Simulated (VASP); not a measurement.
Write the native input for VASP 6.6.1 that does the following.

```yaml
Task: single point
Functional: PBEsol
Potentials_or_basis: VASP PAW PBE potentials, release 64 (Cd, S, Hg)
Cutoff: 520 eV
k_mesh: 2 × 2 × 2
Occupations: fermi-dirac, width 0.19 eV
Spin: no spin polarisation
Dipole_correction: no
Further_INCAR_settings: LREAL = Auto; ALGO = Normal; EDIFF = 1e-07; NBANDS = 86
```

The structure of CdHgS2 lies in POSCAR:

```
CdHgS2
1.0
    8.3831630000      0.0000000000      0.0000000000
    0.0000000000      8.3831630000      0.0000000000
    0.0000000000      0.0000000000      5.8993950000
Cd S Hg
4 8 4
Direct
   -0.0015985613      0.0081283162      0.0075283991
   -0.0039876357      0.4840781457     -0.0023702431
    0.4930957444     -0.0222727388     -0.0280683019
    0.4846739828      0.5015165517      0.0039261653
    0.0204426420      0.2399024092      0.2375797857
    0.2615263475     -0.0089077357      0.7372981467
    0.0198074402      0.7383777460      0.2437799130
    0.2582603965      0.5109449739      0.7430931477
    0.4868063522      0.2479007029      0.2362265961
    0.7469805848      0.0224949700      0.7975644960
    0.4971538786      0.7451050397      0.2420392261
    0.7522095181      0.4901247894      0.7841653254
    0.2518453953      0.2639840118      0.5060190070
    0.2470245419      0.7547445994      0.5065170242
    0.7649173707      0.2390639428      0.4997744684
    0.7451595537      0.7493509311      0.5054194540
```

These files were run (other wordings do the same):

INCAR

```
SYSTEM = CdHgS2
ALGO     = Normal         ! electronic algorithm
EDIFF    = 1E-7           ! SCF threshold, eV
ENCUT    = 520            ! plane-wave cutoff, eV
GGA      = PS             ! functional
ISIF     = 2              ! what is computed and relaxed
ISMEAR   = -1             ! smearing method
LASPH    = .TRUE.         ! aspherical terms in the spheres
LCHARG   = .TRUE.         ! write CHGCAR
LELF     = .TRUE.         ! ELF
LREAL    = Auto         
LVHAR    = .TRUE.       
LWAVE    = .FALSE.        ! write WAVECAR
NBANDS   = 86             ! bands
NELM     = 100            ! most SCF steps
PREC     = Accurate       ! precision mode
SIGMA    = 0.19           ! smearing width, eV
```

KPOINTS

```
k-points
0
G
  2 2 2
  0 0 0
```

Potentials or basis: VASP PAW PBE potentials, release 64 (Cd, S, Hg).

Command:

```bash
$ cat potpaw_PBE.64/Cd/POTCAR potpaw_PBE.64/S/POTCAR potpaw_PBE.64/Hg/POTCAR > POTCAR
$ mpirun -np 1 vasp_std > vasp.out
```

Results of the run:

```json
{"Pressure": "-0.3 GPa", "Largest force": "1.536 eV/Å", "Band gap on the k mesh": "0.12 eV"}
```

Caveat: the k points lie up to 0.53 Å⁻¹ apart; the smearing spreads over this small gap; the atoms stand as in a frame of molecular dynamics; the PAW data sets were made with another functional, which shifts forces and pressure a little; spin-orbit coupling is left out, which moves the levels of the heavy elements.

Run time: 3.9 min on 1 thread of Intel(R) Xeon(R) 6975P-C (Granite Rapids), on a shared host, peak memory 0.54 GiB.
